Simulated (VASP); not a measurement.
# Sr (Fd-3m) in VASP: further runs

The runs below take Sr through single point, with PBE.

All numbers are computed with VASP 6.6.1; they aren't measurements. Logs are shortened: lines on timing, memory, paths and dates and some standing lists are left out, and cuts for length are marked.

## 1. The cell of the first run

Symmetry: Fd-3m, No. 227, cubic system. The conventional cell has a = 9.722 Å, b = 9.722 Å, c = 9.722 Å, α = 90.00°, β = 90.00°, γ = 90.00°. Within 5.5 Å of Sr (site symmetry -43m) lie 4 Sr at 4.21 Å.

This isn't the form of Sr at room conditions, which is fcc.

## 2. Single point, PBE (114.85 Å³/atom)

INCAR

```
PREC     = Accurate       # precision mode
ENCUT    = 520            # plane-wave cutoff, eV
EDIFF    = 1E-7           # SCF threshold, eV
ISMEAR   = -1             # smearing method
SIGMA    = 0.1            # smearing width, eV
LREAL    = F              # projectors in reciprocal space
LASPH    = T              # aspherical terms in the spheres
NELM     = 80             # most SCF steps
ALGO     = Normal         # electronic algorithm
ISIF     = 2              # what is computed and relaxed
LWAVE    = F              # write WAVECAR
LCHARG   = F              # write CHGCAR
GGA      = PE             # functional
NBANDS   = 17             # bands
```

KPOINTS

```
regular mesh
0
Gamma
  10 10 10
```

POSCAR

```
Sr
1.0
    0.0000000000      4.8607662364      4.8607662364
    4.8607662364      0.0000000000      4.8607662364
    4.8607662364      4.8607662364      0.0000000000
Sr
2
Direct
    0.1250000000      0.1250000000      0.1250000000
    0.8750000000      0.8750000000      0.8750000000
```

Potentials or basis: VASP PAW PBE potentials, release 64 (Sr_sv).

Command:

```console
$ cat potpaw_PBE.64/Sr_sv/POTCAR > POTCAR
$ mpirun -np 1 vasp_std > vasp.out
```

OUTCAR:

```text
PREC = Accurate
   ENCUT = 520
   EDIFF = 1E-7
   ISMEAR = -1
   LREAL = F
   LASPH = T
   NELM = 80
   ISIF = 2
   GGA = PE

 ion  position               nearest neighbor table
   1  0.125  0.125  0.125-   2 4.21   2 4.21   2 4.21   2 4.21
   2  0.875  0.875  0.875-   1 4.21   1 4.21   1 4.21   1 4.21

  LATTYP: Found a face centered cubic cell.
 ALAT       =     9.7215324728

  Lattice vectors:

 A1 = (   0.0000000000,   4.8607662364,   4.8607662364)
 A2 = (   4.8607662364,   0.0000000000,   4.8607662364)
 A3 = (   4.8607662364,   4.8607662364,   0.0000000000)

Analysis of symmetry for initial positions (statically):
=====================================================================
 Subroutine PRICEL returns:
 Original cell was already a primitive cell.

 Routine SETGRP: Setting up the symmetry group for a
 face centered cubic supercell.

 Subroutine GETGRP returns: Found 48 space group operations
 (whereof 12 operations were pure point group operations)
 out of a pool of 48 trial point group operations.

The static configuration has the point symmetry D_3d.
 The point group associated with its full space group is O_h .

Analysis of symmetry for dynamics (positions and initial velocities):
=====================================================================
 Subroutine PRICEL returns:
 Original cell was already a primitive cell.

 Routine SETGRP: Setting up the symmetry group for a
 face centered cubic supercell.

 Subroutine GETGRP returns: Found 48 space group operations
 (whereof 12 operations were pure point group operations)
 out of a pool of 48 trial point group operations.

The dynamic configuration has the point symmetry D_3d.
 The point group associated with its full space group is O_h .

 Subroutine INISYM returns: Found 48 space group operations
 (whereof 12 operations are pure point group operations),
 and found     1 'primitive' translations

----------------------------------------------------------------------------------------

                                     Primitive cell

  volume of cell :     229.6911

  direct lattice vectors                    reciprocal lattice vectors
     0.000000000  4.860766236  4.860766236    -0.102864441  0.102864441  0.102864441
     4.860766236  0.000000000  4.860766236     0.102864441 -0.102864441  0.102864441
     4.860766236  4.860766236  0.000000000     0.102864441  0.102864441 -0.102864441

  length of vectors
     6.874161535  6.874161535  6.874161535     0.178166437  0.178166437  0.178166437

  position of ions in fractional coordinates (direct lattice)
     0.125000000  0.125000000  0.125000000
     0.875000000  0.875000000  0.875000000

  ion indices of the primitive-cell ions
   primitive index   ion index
                 1           1
                 2           2

----------------------------------------------------------------------------------------

 KPOINTS: regular mesh

Automatic generation of k-mesh.
 Grid dimensions read from file:
 generate k-points for:   10   10   10

 Generating k-lattice:

  Cartesian coordinates                     Fractional coordinates (reciprocal lattice)
    -0.010286444  0.010286444  0.010286444     0.100000000  0.000000000  0.000000000
     0.010286444 -0.010286444  0.010286444     0.000000000  0.100000000  0.000000000
     0.010286444  0.010286444 -0.010286444     0.000000000  0.000000000  0.100000000

  Length of vectors
     0.017816644  0.017816644  0.017816644

  Shift w.r.t. Gamma in fractional coordinates (k-lattice)
     0.000000000  0.000000000  0.000000000

 Subroutine IBZKPT returns following result:
 ===========================================

 Found     47 irreducible k-points:

 Following reciprocal coordinates:
            Coordinates               Weight
  0.000000  0.000000  0.000000      1.000000
  0.100000  0.000000  0.000000      8.000000
  0.200000  0.000000  0.000000      8.000000
  0.300000  0.000000  0.000000      8.000000
  0.400000  0.000000  0.000000      8.000000
  0.500000  0.000000  0.000000      4.000000
[... 16 lines left out ...]
  0.300000  0.300000  0.000000      6.000000
  0.400000  0.300000  0.000000     24.000000
 [... further k-points ...]
   k-points           NKPTS =     47   k-points in BZ     NKDIM =     47   number of bands    NBANDS=     17
   number of dos      NEDOS =    301   number of ions     NIONS =      2
   total plane-waves  NPLWV = 157464
   dimension x,y,z NGX =    54 NGY =   54 NGZ =   54
   dimension x,y,z NGXF=   108 NGYF=  108 NGZF=  108
   ions per type =               2
   NGX,Y,Z   is equivalent  to a cutoff of  13.06, 13.06, 13.06 a.u.
   NGXF,Y,Z  is equivalent  to a cutoff of  26.12, 26.12, 26.12 a.u.
 SYSTEM =  unknown system
   PREC   = accura    normal or accurate (medium, high low for compatibility)
   ISTART =      0    job   : 0-new  1-cont  2-samecut
   ICHARG =      2    charge: 1-file 2-atom 10-const
   ISPIN  =      1    spin polarized calculation?
   LNONCOLLINEAR =      F non collinear calculations
   LSORBIT =      F    spin-orbit coupling
   LASPH  =      T    aspherical Exc in radial PAW
   ENCUT  =  520.0 eV  38.22 Ry    6.18 a.u.  12.78 12.78 12.78*2*pi/ulx,y,z
   NELM   =     80;   NELMIN=  2; NELMDL= -5     # of ELM steps
   EDIFF  = 0.1E-06   stopping-criterion for ELM
   LREAL  =      F    real-space projection
   EDIFFG = 0.1E-05   stopping-criterion for IOM
   NSW    =      0    number of steps for IOM
   IBRION =     -1    ionic relax: 0-MD 1-quasi-New 2-CG
   NFREE  =      0    steps in history (QN), initial steepest desc. (CG)
   ISIF   =      2    stress and relaxation
   ISYM   =      2    0-nonsym 1-usesym 2-fastsym
   POTIM  = 0.5000    time-step for ionic-motion
   TEBEG  =    0.0;   TEEND  =   0.0 temperature during run
   PSTRESS=    0.0 pullay stress
   NELECT =      20.0000    total number of electrons
   NUPDOWN=      -1.0000    fix difference up-down
   EMIN   =  10.00;   EMAX   =-10.00  energy-range for DOS
   EFERMI =   0.00;   METHOD = LEGACY
   ISMEAR =    -1;   SIGMA  =   0.10  broadening in eV -4-tet -1-fermi 0-gaus
   EFERMI_NEDOS =   21; number of points for ismear=-14 and -15
   IALGO  =     38    algorithm
   IMIX   =      4    mixing-type and parameters
     AMIX     =   0.40;   BMIX     =  1.00
     AMIX_MAG =   1.60;   BMIX_MAG =  1.00
  volume/ion in A,a.u.               =     114.85       775.02
  Fermi-wavevector in a.u.,A,eV,Ry     =   0.725610  1.371205  7.163607  0.526510
  Thomas-Fermi vector in A             =   1.816375
   LORBIT       =      0    0 simple, 1 ext, 2 COOP (PROOUT), +10 PAW based schemes
   GGA     = PE    functional components
   LHFCALC =     F    Hartree Fock is set to
   AEXX    =    0.0000 exact exchange contribution
   IVDW    =     0    specifies the selected vdW correction
   LEPSILON=     F    determine dielectric tensor
   LRPA    =     F    only Hartree local field effects (RPA)
 non-spin polarized calculation
  energy-cutoff  :      520.00
  volume of cell :      229.69
 maximum number of plane-waves:      6218
 NGX is ok and might be reduce to    54
   NGX = 25   NGY = 25   NGZ = 25

 number of electron      20.0000000 magnetization

 Free energy of the ion-electron system (eV)
  ---------------------------------------------------
  ext. energy  EPLUGINS =         0.00000000
  ---------------------------------------------------
  free energy    TOTEN  =        -1.41775110 eV

  energy without entropy =       -1.31075170  energy(sigma->0) =       -1.36425140

 E-fermi :  -0.3769     XC(G=0):  -5.2116

 val. band max:       -0.3803900087   @ k =  -0.4000   0.3000   0.0000
 cond. band min:      -0.3712287941   @ k =  -0.4000   0.4000   0.0000
 fundamental gap:      0.0091612146
 Fermi energy:        -0.3769320184

 k-point     1 :       0.0000    0.0000    0.0000
  band No.  band energies     occupation
      1     -38.0533      2.00000
      2     -38.0426      2.00000
      3     -20.0238      2.00000
      4     -20.0238      2.00000
      5     -20.0238      2.00000
      6     -19.9639      2.00000
[... 9 lines left out ...]
     16       0.9863      0.00000
     17       0.9863      0.00000

 k-point     2 :       0.1000    0.0000    0.0000
  band No.  band energies     occupation
      1     -38.0531      2.00000
      2     -38.0428      2.00000
      3     -20.0244      2.00000
      4     -20.0244      2.00000
      5     -20.0235      2.00000
      6     -19.9643      2.00000
[... 9 lines left out ...]
     16       0.9935      0.00000
     17       0.9935      0.00000

 k-point     3 :       0.2000    0.0000    0.0000
  band No.  band energies     occupation
      1     -38.0526      2.00000
      2     -38.0434      2.00000
      3     -20.0258      2.00000
      4     -20.0258      2.00000
      5     -20.0225      2.00000
      6     -19.9655      2.00000
[... 9 lines left out ...]
     16       1.0306      0.00000
     17       1.0306      0.00000

 k-point     4 :       0.3000    0.0000    0.0000
  band No.  band energies     occupation
      1     -38.0518      2.00000
      2     -38.0441      2.00000
      3     -20.0274      2.00000
      4     -20.0274      2.00000
      5     -20.0213      2.00000
      6     -19.9669      2.00000
[... 9 lines left out ...]
     16       1.1208      0.00000
     17       1.1208      0.00000
[... 343 lines left out ...]
      1     -38.0515      2.00000
      2     -38.0445      2.00000
      3     -20.0310      2.00000
      4     -20.0275      2.00000
      5     -20.0171      2.00000
      6     -19.9711      2.00000
[... 9 lines left out ...]
     16       1.0801      0.00000
     17       1.2550      0.00000

 k-point    23 :       0.3000    0.3000    0.0000
  band No.  band energies     occupation
      1     -38.0511      2.00000
      2     -38.0448      2.00000
      3     -20.0311      2.00000
      4     -20.0311      2.00000
      5     -20.0117      2.00000
      6     -19.9765      2.00000
[... 9 lines left out ...]
     16       1.0073      0.00000
     17       1.0073      0.00000

 k-point    24 :       0.4000    0.3000    0.0000
  band No.  band energies     occupation
      1     -38.0503      2.00000
      2     -38.0456      2.00000
      3     -20.0327      2.00000
      4     -20.0323      2.00000
      5     -20.0080      2.00000
      6     -19.9804      2.00000
[... 9 lines left out ...]
     16       1.0607      0.00000
     17       1.1747      0.00000

 [... further k-points ...]

------------------------ aborting loop because EDIFF is reached ----------------------------------------

  FORCE on cell =-STRESS in cart. coord.  units (eV):
  Direction    XX          YY          ZZ          XY          YZ          ZX
  --------------------------------------------------------------------------------------
  -------------------------------------------------------------------------------------
  Total       -0.1251491     -0.1251491     -0.1251491     -0.0000000      0.0000000      0.0000000
  in kB       -0.8729597     -0.8729597     -0.8729597     -0.0000000      0.0000000      0.0000000
  external PRESSURE =      -0.8729597 kB  Pullay stress =       0.0000000 kB

 VOLUME and BASIS-vectors are now :
 -----------------------------------------------------------------------------
  energy-cutoff  :      520.00
  volume of cell :      229.69
      direct lattice vectors                 reciprocal lattice vectors
     0.000000000  4.860766236  4.860766236    -0.102864441  0.102864441  0.102864441
     4.860766236  0.000000000  4.860766236     0.102864441 -0.102864441  0.102864441
     4.860766236  4.860766236  0.000000000     0.102864441  0.102864441 -0.102864441

 POSITION                                       TOTAL-FORCE (eV/Angst)
 -----------------------------------------------------------------------------------
      1.21519      1.21519      1.21519        -0.000000     -0.000000     -0.000000
      8.50634      8.50634      8.50634         0.000000      0.000000      0.000000
 -----------------------------------------------------------------------------------
    total drift:                               -0.000000      0.000000     -0.000000

  FREE ENERGIE OF THE ION-ELECTRON SYSTEM (eV)
  ---------------------------------------------------
  free  energy   TOTEN  =        -1.4177510974 eV

  energy  without entropy=       -1.3107517010  energy(sigma->0) =       -1.36425140
```

Wall time 6 min (1 thread of Oxide Virtual Turin-like, shared host); peak memory 0.44 GiB.

Results:

```yaml
Free_energy: -1.4178 eV
Pressure: -0.1 GPa
Band_gap_on_the_k_mesh: zero (bands 10 and 11 overlap by 0.68 eV)
```

Levels at points of the mesh, in eV from the Fermi level:
```tsv
k point	band 6	band 7	band 8	band 9	band 10	band 11	band 12	band 13	band 14	band 15
(0.00, 0.00, 0.00)	-19.59	-19.59	-19.59	-2.61	0.64	0.64	0.64	0.89	0.89	1.36
(0.50, 0.00, 0.00)	-19.59	-19.58	-19.58	-1.77	-0.73	0.66	0.75	0.75	0.81	0.81
(0.50, 0.50, 0.00)	-19.62	-19.58	-19.58	-1.07	-1.07	0.24	0.24	0.75	0.75	1.40
```

## 3. Single point, PBE (119.26 Å³/atom)

This run uses another cell than the first one, of 119.26 Å³/atom.

INCAR

```
SYSTEM = Sr
PREC     = Accurate       ! precision mode
ENCUT    = 520            ! plane-wave cutoff, eV
EDIFF    = 1E-6           ! SCF threshold, eV
ISMEAR   = -1             ! smearing method
SIGMA    = 0.1            ! smearing width, eV
LREAL    = .FALSE.        ! projectors in reciprocal space
LASPH    = .TRUE.         ! aspherical terms in the spheres
NELM     = 60             ! most SCF steps
ALGO     = Normal         ! electronic algorithm
ISIF     = 2              ! what is computed and relaxed
LWAVE    = .FALSE.        ! write WAVECAR
LCHARG   = .FALSE.        ! write CHGCAR
GGA      = PE             ! functional
NBANDS   = 17             ! bands
```

KPOINTS

```
Automatic mesh
0
G
  10 10 10
  0 0 0
```

POSCAR

```
Sr
1.0
    0.0000000000      4.9223014554      4.9223014554
    4.9223014554      0.0000000000      4.9223014554
    4.9223014554      4.9223014554      0.0000000000
Sr
2
Direct
    0.1250000000      0.1250000000      0.1250000000
    0.8750000000      0.8750000000      0.8750000000
```

Potentials or basis: VASP PAW PBE potentials, release 64 (Sr_sv).

Command:

```console
$ cat potpaw_PBE.64/Sr_sv/POTCAR > POTCAR
$ mpirun -np 1 vasp_std > vasp.out
```

Run time: 4.8 min. Hardware: 1 thread of Oxide Virtual Turin-like, shared host; peak memory 0.44 GiB.

The run converged. Its results:

| Quantity | Value |
| --- | --- |
| Free energy | -1.4107 eV |
| Pressure | -0.2 GPa |
| Band gap on the k mesh | zero (bands 10 and 11 overlap by 0.65 eV) |

Levels at points of the mesh, in eV from the Fermi level:
```
           k point  band 7  band 8  band 9  band 10  band 11  band 12  band 13  band 14
(0.00, 0.00, 0.00)  -19.63  -19.63   -2.57     0.63     0.63     0.63     0.89     0.89
(0.50, 0.00, 0.00)  -19.62  -19.62   -1.77    -0.73     0.65     0.75     0.75     0.78
(0.50, 0.50, 0.00)  -19.62  -19.62   -1.09    -1.09     0.26     0.26     0.71     0.71
```

(Part 1 of 2 ends here.)

The gap in the log of VASP goes by the Fermi energy; the results here count the filled bands.